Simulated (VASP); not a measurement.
Write the native input for VASP 6.6.1 that does the following.

```
Task                   : relaxation of cell and atoms
Functional             : PBE
Potentials or basis    : VASP PAW PBE potentials, release 64 (Al, Ga_d, N)
Cutoff                 : 600 eV
k mesh                 : 10 × 10 × 4
Occupations            : gaussian, width 0.02 eV
Spin                   : no spin polarisation
Dipole correction      : no
Further INCAR settings : ALGO = Normal; EDIFF = 1e-07; IBRION = 2; EDIFFG = -0.01; NSW = 100; ISIF = 3
```

The structure of Al3GaN4 lies in POSCAR:

```
Al3GaN4
1.0
    2.9146333072      0.0000000000      0.0000000000
    0.0000000000      2.9146333072      0.0000000000
    0.0000000000      0.0000000000      8.2588078282
Al Ga N
3 1 4
Direct
    0.0000000000      0.0000000000      0.0000000000
    0.5000000000      0.5000000000      0.2457759432
    0.5000000000      0.5000000000      0.7542240568
    0.0000000000      0.0000000000      0.5000000000
    0.0000000000      0.0000000000      0.7561575022
    0.5000000000      0.5000000000      0.0000000000
    0.0000000000      0.0000000000      0.2438424978
    0.5000000000      0.5000000000      0.5000000000
```

One way to write it, as run:

INCAR

```
  PREC = Accurate
  ENCUT = 600
  EDIFF = 1E-7
  ISMEAR = 0
  SIGMA = 0.02
  LREAL = F
  LASPH = T
  NELM = 100
  ALGO = Normal
  ISIF = 3
  LWAVE = F
  LCHARG = F
  GGA = PE
  IBRION = 2
  NSW = 100
  EDIFFG = -0.01
```

KPOINTS

```
Automatic mesh
0
Gamma
  10 10 4
```

Potentials or basis: VASP PAW PBE potentials, release 64 (Al, Ga_d, N).

Launch:

```sh
$ cat potpaw_PBE.64/Al/POTCAR potpaw_PBE.64/Ga_d/POTCAR potpaw_PBE.64/N/POTCAR > POTCAR
$ mpirun -np 1 vasp_std > vasp.out
```

Results of the run:

```json
{
  "Relaxed volume": "8.76 Å³/atom",
  "Relaxed cell": "a = 2.914 Å, b = 2.914 Å, c = 8.258 Å, α = 90.00°, β = 90.00°, γ = 90.00°",
  "Space group after relaxing (to 0.1 Å)": "P4/mmm (No. 123)",
  "Energy gained by relaxing": "0.0 meV/atom",
  "Ionic steps": "3",
  "Pressure after relaxing": "0.0 GPa",
  "Largest force after relaxing": "0.007 eV/Å",
  "Band gap on the k mesh": "2.32 eV (least direct gap 2.88 eV)"
}
```

Wall time 7.9 min on 1 thread of Oxide Virtual Turin-like Processor, on a shared host, peak memory 0.25 GiB.
